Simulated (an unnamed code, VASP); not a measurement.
Two plane-wave programs on Pt

The input INCAR:

```
ALGO     = Normal         # electronic algorithm
EDIFF    = 1E-6           # SCF threshold, eV
ENCUT    = 520            # plane-wave cutoff, eV
GGA      = CA             # functional
ISIF     = 2              # what is computed and relaxed
ISMEAR   = 1              # smearing method
LASPH    = True           # aspherical terms in the spheres
LCHARG   = False          # write CHGCAR
LREAL    = False          # projectors in reciprocal space
LWAVE    = False          # write WAVECAR
NBANDS   = 11             # bands
NELM     = 80             # most SCF steps
PREC     = Accurate       # precision mode
SIGMA    = 0.2            # smearing width, eV
```

KPOINTS

```
k-points
0
Gamma
  14 14 14
```

POSCAR

```
Pt
1.0
    0.0000000000      1.9474302061      1.9474302061
    1.9474302061      0.0000000000      1.9474302061
    1.9474302061      1.9474302061      0.0000000000
Pt
1
Direct
    0.0000000000      0.0000000000      0.0000000000
```

Input for the unnamed code:

```yaml
crystal:
  lattice:
    - [0.0, 1.9474302061, 1.9474302061]
    - [1.9474302061, 0.0, 1.9474302061]
    - [1.9474302061, 1.9474302061, 0.0]
  atoms:
    - { symbol: Pt, position: [0.0, 0.0, 0.0] }
hamiltonian:
  xc: lda
  pseudopotentials:
    kind: paw
    paw:
      Pt: "pseudopotentials/Pt.paw"
basis:
  ecutwfc: 420
  fft_grid_basis: typed
kpoints:
  mp_grid: { grid: [14, 14, 14], shift: [0, 0, 0] }
magnetization:
  spin_polarized: false
scf:
  occupations: { method: methfessel_paxton, width: 0.2 }
  lower_state_search: "off"
output:
  stress: true
```

Alike in both runs: task single point; functional LDA; k mesh 14 × 14 × 14; occupations methfessel-paxton of order 1, width 0.2 eV; no spin polarisation.

```csv
,VASP,unnamed code
version,VASP 6.6.1,unnamed code
potentials or method,"VASP PAW LDA potentials, release 64 (Pt), cutoff 520 eV","plane waves (420 eV) with PAW, scalar-relativistic"
valence electrons in the cell,10,18
```

The unnamed code gave:

* pressure (GPa): -0.4

Problem. What did VASP give for the same quantities?

Solution. Pressure (GPa): 0.3.

LDA's correlation is that of Perdew and Zunger in VASP and of Perdew and Wang (1992) in the unnamed code. VASP's potentials hold 10 valence electrons a cell and the unnamed code's 18, so a difference there can come from the potentials and not from the codes.

Neither program's run includes spin-orbit coupling.

How long it took:

- unnamed code: 0.62 s of wall time on 2 threads of an Arm Neoverse V2, started by `dft run input.yaml --threads 2 --pin off --max-ram 5120MiB --backend cpu --events-out ev --progress --plain --runs-dir out`.

Each run was timed once on a host shared with other jobs, which can slow it. A run may also have computed things that aren't shown. The unnamed code was a development build.
